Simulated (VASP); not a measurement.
# Mg16O15 (a cell with a defect) (vacancy hop of O) in VASP: notebook, part 2 of 2

VASP 6.6.1. Earlier steps stand in the parts before.

## (4) Single point, PBE

Contents of INCAR:

```
SYSTEM = Mg16O15
ALGO = Normal
EDIFF = 1E-6
ENCUT = 520
GGA = PE
GGA_COMPAT = .FALSE.
ISIF = 2
ISMEAR = -1
LASPH = .TRUE.
LCHARG = .TRUE.
LELF = .TRUE.
LREAL = Auto
LVHAR = .TRUE.
LWAVE = .FALSE.
NBANDS = 82
NELM = 120
PREC = Accurate
SIGMA = 0.01
```

Contents of KPOINTS:

```
k-points
0
G
  1 1 1
  0 0 0
```

Contents of POSCAR:

```
Mg16O15
1.0
   -4.2543812300      4.2543812300      4.2543812300
    4.2543812300     -4.2543812300      4.2543812300
    4.2543812300      4.2543812300     -4.2543812300
Mg O
16 15
Direct
   -0.0000349052      0.0003193179      0.0000822681
    0.0001036578      0.2504857798      0.7502489381
    0.0000414866      0.5003435012      0.5001306618
    0.0000800351      0.7503927898      0.2501227423
    0.2501300289      0.0004528273      0.7502698577
    0.2463325319      0.2465404352      0.5002035278
    0.2460794986      0.5002769815      0.2461556554
    0.2501471877      0.7504220537      0.0002881735
    0.5001238453      0.0003942994      0.5002920248
    0.4999957420      0.2466077776      0.2464499403
    0.5001734412      0.5003557239      0.0001719404
    0.4999703564      0.7543671633      0.7542734951
    0.7501678452      0.0004803284      0.2502273403
    0.7500667729      0.2503285301      0.0002465693
    0.7539245607      0.5002441918      0.7540713506
    0.7542476394      0.7544360335      0.5000716638
    0.0001141177      0.0004062871      0.5000936411
    0.0005558975      0.2506038933      0.2503418106
   -0.0000622887      0.5002867362      0.0001044805
   -0.0006151306      0.7500741771      0.7498160902
    0.2502676517      0.0008598195      0.2503870580
    0.2502946827      0.2506418542      0.0007587472
    0.2502739981      0.5003117692      0.7497736633
    0.2503026745      0.7499448986      0.5001308968
    0.5000278266      0.0003988829      0.0002444539
    0.5001068040      0.2505091675      0.7499404326
    0.5001485257      0.7500020162      0.2505711036
    0.7497292385     -0.0004369613      0.7498375974
    0.7497267705      0.2505834438      0.5001867216
    0.7496550797      0.5003516105      0.2504502870
    0.7495872672      0.7500050718     -0.0005179367
```

Potentials or basis: VASP PAW PBE potentials, release 64 (Mg, O).

Run with:

```
> cat potpaw_PBE.64/Mg/POTCAR potpaw_PBE.64/O/POTCAR > POTCAR
> mpirun -np 1 vasp_gam > vasp.out
```

OUTCAR:

```text
SYSTEM = Mg16O15
   EDIFF = 1E-6
   ENCUT = 520
   GGA = PE
   ISIF = 2
   ISMEAR = -1
   LASPH = .TRUE.
   LREAL = Auto
   NELM = 120
   PREC = Accurate

 ion  position               nearest neighbor table
   1  1.000  0.000  0.000-  28 2.13  20 2.13  18 2.13  22 2.13  21 2.13  31 2.13  14 3.01  13 3.01
                             4 3.01   5 3.01   7 3.01   2 3.01  12 3.01  16 3.01  10 3.01   8 3.01
   2  0.000  0.250  0.750-  19 2.13  17 2.13  23 2.13  29 2.13  22 2.13  28 2.13   7 2.98  15 2.98
                            16 2.98   6 2.99   8 3.01   3 3.01   9 3.01   1 3.01  13 3.01  14 3.01
   3  0.000  0.500  0.500-  24 2.13  23 2.13  18 2.13  20 2.13  30 2.13  29 2.13  13 3.01  14 3.01
                            16 3.01  12 3.01   2 3.01   7 3.01   4 3.01  10 3.01  15 3.01   5 3.01
   4  0.000  0.750  0.250-  17 2.13  19 2.13  21 2.13  24 2.13  31 2.13  30 2.13  16 2.98  15 2.98
                             7 2.99   6 2.99   8 3.01  11 3.01   1 3.01  13 3.01   9 3.01   3 3.01
   5  0.250  0.000  0.750-  25 2.13  17 2.13  26 2.13  22 2.13  20 2.13  24 2.13  16 2.98  12 2.98
                             6 2.99  10 2.99  11 3.01  14 3.01   9 3.01   1 3.01   8 3.01   2 3.01
   6  0.246  0.247  0.500-  17 2.09  23 2.12  21 2.13  26 2.13  18 2.13   4 2.99   5 2.99  13 2.99
                             2 2.99   9 3.01  11 3.01   3 3.01   1 3.01  10 3.05  15 3.05   7 3.06
   7  0.246  0.500  0.246-  19 2.09  22 2.12  18 2.12  27 2.12  24 2.13   2 2.98  14 2.98   8 2.98
[... 337 lines left out ...]

  FORCE on cell =-STRESS in cart. coord.  units (eV):
  Direction    XX          YY          ZZ          XY          YZ          ZX
  --------------------------------------------------------------------------------------
  -------------------------------------------------------------------------------------
  Total        2.0703325      2.0752271      2.0766791     -0.0011712     -0.0018055      0.0019192
  in kB       10.7691513     10.7946112     10.8021640     -0.0060922     -0.0093915      0.0099829
  external PRESSURE =      10.7886422 kB  Pullay stress =       0.0000000 kB

 VOLUME and BASIS-vectors are now :
 -----------------------------------------------------------------------------
  energy-cutoff  :      520.00
  volume of cell :      308.01
      direct lattice vectors                 reciprocal lattice vectors
    -4.254381230  4.254381230  4.254381230     0.000000000  0.117525904  0.117525904
     4.254381230 -4.254381230  4.254381230     0.117525904  0.000000000  0.117525904
     4.254381230  4.254381230 -4.254381230     0.117525904  0.117525904  0.000000000

 POSITION                                       TOTAL-FORCE (eV/Angst)
 -----------------------------------------------------------------------------------
     -4.25252      4.25322      4.25524        -0.002364      0.000100     -0.001457
      4.25707      2.12662     -2.12574        -0.006769     -0.000165     -0.003602
      4.25622     -0.00073      0.00108         0.003881     -0.000149      0.000193
      4.25623     -2.12800      2.12868         0.001536      0.001554     -0.001364
      2.12971      4.25416     -2.12586        -0.001983     -0.002466     -0.004654
      2.12894      2.12717     -0.03119         0.002063     -0.006268     -0.026577
[... 23 lines left out ...]
      0.00488      2.12614      4.25249        -0.005393      0.006330      0.004522
      4.25396      4.25040      2.12766        -0.003582      0.009067      0.001113
 -----------------------------------------------------------------------------------
    total drift:                               -0.034432      0.010916     -0.015346

  FREE ENERGIE OF THE ION-ELECTRON SYSTEM (eV)
  ---------------------------------------------------
  free  energy   TOTEN  =      -179.2525782787 eV

  energy  without entropy=     -179.2525782787  energy(sigma->0) =     -179.25257828
```

OSZICAR:

```text
N       E                     dE             d eps       ncg     rms          rms(c)
DAV:   1     0.119282078866E+04    0.11928E+04   -0.68122E+04   172   0.145E+03
DAV:   2    -0.606218383253E+02   -0.12534E+04   -0.11892E+04   240   0.325E+02
DAV:   3    -0.200911273741E+03   -0.14029E+03   -0.13901E+03   184   0.115E+02
DAV:   4    -0.203612027368E+03   -0.27008E+01   -0.26935E+01   208   0.165E+01
DAV:   5    -0.203632742418E+03   -0.20715E-01   -0.20692E-01   192   0.150E+00    0.282E+01
DAV:   6    -0.179534020919E+03    0.24099E+02   -0.11946E+02   184   0.338E+01    0.900E+00
DAV:   7    -0.179367061785E+03    0.16696E+00   -0.18078E+00   176   0.517E+00    0.540E+00
DAV:   8    -0.179265533794E+03    0.10153E+00   -0.55586E-01   174   0.398E+00    0.954E-01
DAV:   9    -0.179251132648E+03    0.14401E-01   -0.63229E-02   192   0.885E-01    0.263E-01
DAV:  10    -0.179252542116E+03   -0.14095E-02   -0.57399E-03   172   0.262E-01    0.634E-02
DAV:  11    -0.179252570773E+03   -0.28657E-04   -0.99796E-05   200   0.525E-02    0.414E-02
DAV:  12    -0.179252577836E+03   -0.70633E-05   -0.26056E-04   184   0.684E-02    0.167E-02
DAV:  13    -0.179252575669E+03    0.21673E-05   -0.19866E-05   192   0.236E-02    0.111E-02
DAV:  14    -0.179252579250E+03   -0.35811E-05   -0.28496E-05   206   0.231E-02    0.840E-03
DAV:  15    -0.179252578810E+03    0.44043E-06   -0.10617E-05   166   0.116E-02    0.562E-03
DAV:  16    -0.179252578279E+03    0.53097E-06   -0.16058E-06    82   0.622E-03
   1 F= -.17925258E+03 E0= -.17925258E+03  d E =-.202351E-10
```

stdout:

```text
POSCAR found type information on POSCAR MgO
 POSCAR found :  2 types and      31 ions
 scaLAPACK will be used
 LDA part: xc-table for (Slater+PW92), standard interpolation
 POSCAR, INCAR and KPOINTS ok, starting setup
 FFT: planning ... GRIDC
 FFT: planning ... GRID_SOFT
 FFT: planning ... GRID
 WAVECAR not read
 entering main loop
```

It took 99 s on 1 thread of Intel Xeon 6975P-C, shared host; peak memory 0.39 GiB.

What came out:

* Free energy: -179.2526 eV
* Pressure: 1.1 GPa
* Largest force: 0.030 eV/Å
* Band gap on the k mesh: 3.58 eV

Forces in eV/Å, atoms in the order of the input:
```
Mg  -0.002  0.000 -0.001
Mg  -0.007  0.000 -0.004
Mg   0.004  0.000  0.000
Mg   0.002  0.002 -0.001
Mg  -0.002 -0.002 -0.005
Mg   0.002 -0.006 -0.027
Mg   0.007 -0.015  0.003
Mg   0.000 -0.005 -0.001
Mg  -0.008  0.001 -0.004
Mg  -0.030  0.001  0.001
Mg   0.007 -0.004 -0.005
Mg   0.006 -0.004  0.008
Mg   0.001 -0.002 -0.006
Mg   0.000 -0.002  0.000
Mg   0.005  0.015  0.009
Mg   0.012 -0.001  0.003
O    0.002  0.004  0.000
O    0.001  0.006 -0.001
O    0.000  0.005  0.005
O   -0.006  0.007 -0.001
O    0.002  0.005  0.001
O   -0.002 -0.001  0.003
O    0.003  0.008 -0.001
O    0.003 -0.002  0.003
O   -0.001  0.001 -0.001
O    0.003 -0.007  0.004
O   -0.001 -0.011  0.002
O    0.007 -0.006  0.007
O    0.001 -0.001  0.003
O   -0.005  0.006  0.005
O   -0.004  0.009  0.001
```

Caveat: the k points lie up to 1.04 Å⁻¹ apart.

## (5) Single point, PBE

Contents of INCAR:

```
SYSTEM = Mg16O15
ALGO = Normal
EDIFF = 1E-6
ENCUT = 520
GGA = PE
GGA_COMPAT = .False.
ISIF = 2
ISMEAR = -1
LASPH = .True.
LCHARG = .True.
LELF = .True.
LREAL = Auto
LVHAR = .True.
LWAVE = .False.
NBANDS = 82
NELM = 120
PREC = Accurate
SIGMA = 0.01
```

Contents of KPOINTS:

```
k-points
0
Gamma
  1 1 1
  0 0 0
```

Contents of POSCAR:

```
Mg16O15
1.0
   -4.2543812300      4.2543812300      4.2543812300
    4.2543812300     -4.2543812300      4.2543812300
    4.2543812300      4.2543812300     -4.2543812300
Mg O
16 15
Direct
    0.0002446889     -0.0034458595     -0.0036115710
    0.0003117962      0.2505246809      0.7502964185
    0.0002905240      0.5044567903      0.5041968230
    0.0002914642      0.7505173672      0.2502716476
    0.2503514477      0.0004993676      0.7502959484
    0.2543258212      0.2505551201      0.5043175221
    0.2544701430      0.5046520008      0.2503633178
    0.2504156168      0.7505707240      0.0002965179
    0.5003932146      0.0005742316      0.5003457342
    0.5003486723      0.2505880273      0.2503388724
    0.5003738229      0.5004873529      0.0003050972
    0.5003409156      0.7504877507      0.7502693876
    0.7464828205     -0.0034134224      0.2502313362
    0.7464524988      0.2505202149     -0.0036007586
    0.7504208785      0.5005442354      0.7503411959
    0.7504172352      0.7506256086      0.5003201135
    0.0004561180      0.0008520628      0.5000561504
    0.4997147376      0.5002170433      0.5000010307
    0.0003871303      0.5002263279      0.0006220646
    0.0002845302      0.7505480415      0.7503018247
    0.2499803009      0.0007996463      0.2502943301
    0.2499980473      0.2505338479      0.0005931532
    0.2499124884      0.5001229051      0.7495986673
    0.2499510369      0.7498049252      0.4998987832
    0.5007776419      0.0007357122      0.0004686933
    0.5003867507      0.2504957695      0.7503520083
    0.5004315281      0.7505908209      0.2503188930
    0.7506223179      0.0008029370      0.7508740584
    0.7506514643      0.2505105778      0.5000125482
    0.7506844891      0.5002568846      0.2503380497
    0.7505958745      0.7510227286      0.0005688254
```

Run with:

```
> cat potpaw_PBE.64/Mg/POTCAR potpaw_PBE.64/O/POTCAR > POTCAR
> mpirun -np 1 vasp_gam > vasp.out
```

Wall time 1.7 min (1 thread of Intel Xeon 6975P-C, shared host); peak memory 0.39 GiB.

The run converged. Its results:

* Free energy: -179.2526 eV
* Pressure: 1.1 GPa
* Largest force: 0.021 eV/Å
* Band gap on the k mesh: 3.58 eV

Forces on the atoms (eV/Å):
```
Mg  -0.019  0.003  0.009
Mg   0.000  0.004  0.003
Mg   0.018  0.003  0.002
Mg  -0.002  0.006  0.004
Mg   0.003 -0.001  0.000
Mg  -0.001  0.016  0.001
Mg   0.000 -0.003  0.010
Mg   0.002 -0.003 -0.003
Mg   0.000 -0.003 -0.001
Mg  -0.002 -0.001 -0.003
Mg   0.001 -0.003 -0.001
Mg   0.001 -0.003 -0.002
Mg   0.007 -0.001 -0.019
Mg   0.002 -0.018  0.002
Mg   0.000 -0.002  0.000
Mg   0.000  0.003 -0.002
O   -0.001 -0.006 -0.005
O   -0.002  0.002  0.001
O    0.000 -0.003 -0.001
O   -0.005  0.002 -0.001
O   -0.002  0.003  0.002
O   -0.001  0.003  0.001
O    0.002  0.006  0.005
O    0.003  0.004  0.004
O    0.000  0.008  0.003
O   -0.001 -0.003  0.001
O   -0.002 -0.001 -0.002
O    0.000  0.000 -0.003
O   -0.001 -0.004 -0.002
O   -0.002 -0.004 -0.005
O    0.002 -0.003  0.001
```

Levels at points of the mesh, in eV from the valence-band top:
```tsv
k point	band 59	band 60	band 61	band 62	band 63	band 64
(0.00, 0.00, 0.00)	-2.09	-2.09	0.00	3.58	4.90	4.91
```

Caveat: the k points lie up to 1.04 Å⁻¹ apart.
